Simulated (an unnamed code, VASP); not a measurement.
One calculation of InAs, two programs

The input POSCAR:

```
InAs
1.0
    0.0000000000      2.9088865003      2.9088865003
    2.9088865003      0.0000000000      2.9088865003
    2.9088865003      2.9088865003      0.0000000000
In As
1 1
Direct
    0.0000000000      0.0000000000      0.0000000000
    0.2500000000      0.2500000000      0.2500000000
```

The input INCAR.step1:

```
SYSTEM = InAs
PREC     = Accurate       ! precision mode
ENCUT    = 550            ! plane-wave cutoff, eV
ISMEAR   = 0              ! smearing method
SIGMA    = 0.01           ! smearing width, eV
LREAL    = .False.        ! projectors in reciprocal space
LASPH    = .True.         ! aspherical terms in the spheres
NELM     = 120            ! most SCF steps
NBANDS   = 16             ! bands
GGA      = PE             ! functional
ALGO     = Normal         ! electronic algorithm
EDIFF    = 1E-5           ! SCF threshold, eV
LWAVE    = .True.         ! write WAVECAR
LCHARG   = .False.        ! write CHGCAR
GGA_COMPAT= .False.
```

The input INCAR.step2:

```
SYSTEM = InAs
PREC     = Accurate       ! precision mode
ENCUT    = 550            ! plane-wave cutoff, eV
EDIFF    = 1E-6           ! SCF threshold, eV
ISMEAR   = 0              ! smearing method
SIGMA    = 0.01           ! smearing width, eV
LREAL    = .False.        ! projectors in reciprocal space
LASPH    = .True.         ! aspherical terms in the spheres
NELM     = 120            ! most SCF steps
ALGO     = Normal         ! electronic algorithm
ISIF     = 2              ! what is computed and relaxed
LWAVE    = .False.        ! write WAVECAR
LCHARG   = .False.        ! write CHGCAR
METAGGA  = R2SCAN         ! meta-GGA
LMIXTAU  = .True.       
NBANDS   = 16             ! bands
ISTART   = 1            
GGA_COMPAT= .False.
```

The input KPOINTS:

```
regular mesh
0
Gamma
  8 8 8
  0 0 0
```

Input for the unnamed code:

```yaml
crystal:
  lattice:
    - [0.0, 2.9088865003, 2.9088865003]
    - [2.9088865003, 0.0, 2.9088865003]
    - [2.9088865003, 2.9088865003, 0.0]
  atoms:
    - { symbol: In, position: [0.0, 0.0, 0.0] }
    - { symbol: As, position: [0.25, 0.25, 0.25] }
kpoints:
  mp_grid: { grid: [8, 8, 8] }
  band_path:
    path:
      - [0.0, 0.0, 0.0]
      - [-0.5, -0.5, 0.0]
      - [-0.375, -0.375, 0.25]
      - [-0.375, 0.0, 0.375]
      - [0.0, 0.0, 0.5]
      - [-0.5, -0.25, 0.25]
    npoints: 1
hamiltonian:
  xc: r2scan
scf:
  occupations: { method: fixed }
  n_extra_bands: 4
output:
  forces: true
  stress: true
  eigenvalues: true
```

Change from the starting cell: hydrostatic strain -4.8%.

Alike in both runs: task single point; functional r2SCAN; k mesh 8 × 8 × 8; no spin polarisation.

```csv
,VASP,unnamed code
version,VASP 6.6.1,unnamed code
potentials or method,"VASP PAW PBE potentials, release 64 (In_d, As)","plane waves, PAW"
plane-wave cutoff (eV),550,500
occupations,"gaussian, width 0.01 eV",fixed
valence electrons in the cell,18,28
```

|  | VASP | unnamed code | unnamed code less VASP |
| --- | --- | --- | --- |
| gap on the k mesh at the Fermi level (eV) | 0.89 | 0.89 | -0.006 |
| pressure (GPa) | 11.9 | 11.9 | -0.03 |

VASP's potentials were made for PBE, not for r2SCAN. VASP's potentials hold 18 valence electrons a cell and the unnamed code's 28, so a difference there can come from the potentials and not from the codes.
